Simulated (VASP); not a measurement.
Write the native input for VASP 6.6.1 that does the following.

| Property | Result |
| --- | --- |
| Task | single point |
| Functional | PBE |
| Potentials or basis | VASP PAW PBE potentials, release 64 (Yb, H) |
| Cutoff | 600 eV |
| k mesh | 6 × 6 × 6 |
| Occupations | methfessel-paxton, width 0.05 eV |
| Spin | no spin polarisation |
| Dipole correction | no |
| Further INCAR settings | ALGO = Normal; EDIFF = 1e-06; NBANDS = 22 |

The structure of YbH3 lies in POSCAR:

```
YbH3
1.0
    4.1821877865      0.0000000000      0.0000000000
    0.0000000000      4.1821877865      0.0000000000
    0.0000000000      0.0000000000      4.1821877865
Yb H
1 3
Direct
    0.0000000000      0.0000000000      0.0000000000
    0.5000000000      0.0000000000      0.0000000000
    0.0000000000      0.0000000000      0.5000000000
    0.0000000000      0.5000000000      0.0000000000
```

The input as run:

INCAR

```
SYSTEM = YbH3
ALGO = Normal
EDIFF = 1E-6
ENCUT = 600
GGA = PE
GGA_COMPAT = .FALSE.
ISIF = 2
ISMEAR = 1
LASPH = .TRUE.
LCHARG = .FALSE.
LMAXMIX = 6
LREAL = .FALSE.
LWAVE = .FALSE.
NBANDS = 22
NELM = 200
PREC = Accurate
SIGMA = 0.05
```

KPOINTS

```
k-points
0
G
  6 6 6
  0 0 0
```

Potentials or basis: VASP PAW PBE potentials, release 64 (Yb, H).

Command:

```bash
$ cat potpaw_PBE.64/Yb/POTCAR potpaw_PBE.64/H/POTCAR > POTCAR
$ mpirun -np 1 vasp_std > vasp.out
```

Results of the run:

* Pressure: 0.0 GPa
* Band gap on the k mesh: zero (an odd number of electrons rules out a gap without spin polarisation)

Caveat: spin-orbit coupling is left out, which moves the levels of the heavy elements; an odd number of electrons without spin polarisation forces a metal; a magnetic or distorted state may lie lower.

Wall time 61 s on 1 thread of Intel Xeon 8481C, on a shared host, peak memory 0.23 GiB.
